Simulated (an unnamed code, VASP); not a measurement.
MgSe: VASP beside the unnamed code

The input INCAR:

```
  AGGAC = 1.0
  AGGAX = 1.0
  ALDAC = 0.0
  ALDAX = 1.0
  ALGO = Normal
  EDIFF = 1E-6
  ENCUT = 600
  GGA = B5
  GGA_COMPAT = F
  ISIF = 2
  ISMEAR = 0
  LASPH = T
  LCHARG = F
  LREAL = F
  LWAVE = F
  NBANDS = 11
  NELM = 120
  PREC = Accurate
  SIGMA = 0.1
```

File KPOINTS:

```
k-points
0
Gamma
  4 4 4
```

The input POSCAR:

```
MgSe
1.0
    0.0000000000      2.9689276942      2.9689276942
    2.9689276942      0.0000000000      2.9689276942
    2.9689276942      2.9689276942      0.0000000000
Mg Se
1 1
Direct
    0.0000000000      0.0000000000      0.0000000000
    0.2500000000      0.2500000000      0.2500000000
```

Input for the unnamed code:

```yaml
crystal:
  lattice:
    - [0.0, 2.9689276942, 2.9689276942]
    - [2.9689276942, 0.0, 2.9689276942]
    - [2.9689276942, 2.9689276942, 0.0]
  atoms:
    - { symbol: Mg, position: [0.0, 0.0, 0.0] }
    - { symbol: Se, position: [0.25, 0.25, 0.25] }
basis:
  ecutwfc: 420
kpoints:
  mp_grid: { grid: [4, 4, 4] }
hamiltonian:
  xc: blyp
scf:
  occupations: { method: gaussian, width: 0.1 }
output:
  forces: true
  stress: true
  eigenvalues: true
```

Alike in both runs: task single point; functional BLYP; k mesh 4 × 4 × 4; occupations gaussian, width 0.1 eV; no spin polarisation.

|  | VASP | unnamed code |
| --- | --- | --- |
| version | VASP 6.6.1 | unnamed code |
| potentials or method | VASP PAW PBE potentials, release 64 (Mg, Se), cutoff 600 eV | scalar-relativistic, plane waves, PAW |
| valence electrons in the cell | 8 | 26 |

```csv
,VASP,unnamed code,unnamed code less VASP
gap on the k mesh at the Fermi level (eV),2.78,2.77,-0.015
least direct gap on the mesh (eV),2.78,2.77,-0.015
pressure (GPa),2.9,2.8,-0.08
```

VASP's potentials were made for PBE, not for BLYP. VASP's potentials hold 8 valence electrons a cell and the unnamed code's 26, so a difference there can come from the potentials and not from the codes.

The k mesh is coarse, so the values compare programs but aren't converged.

Run times:

- unnamed code: 3 s of wall time on 1 thread (processor not recorded), started by `dft run input.yaml --threads 1 --pin off --max-ram 1331MiB --backend cpu --events-out ev --progress --plain --runs-dir out`.

Each run was timed once on a shared host, so it is rough. A run may also have computed things that aren't shown. The unnamed code was a development build.
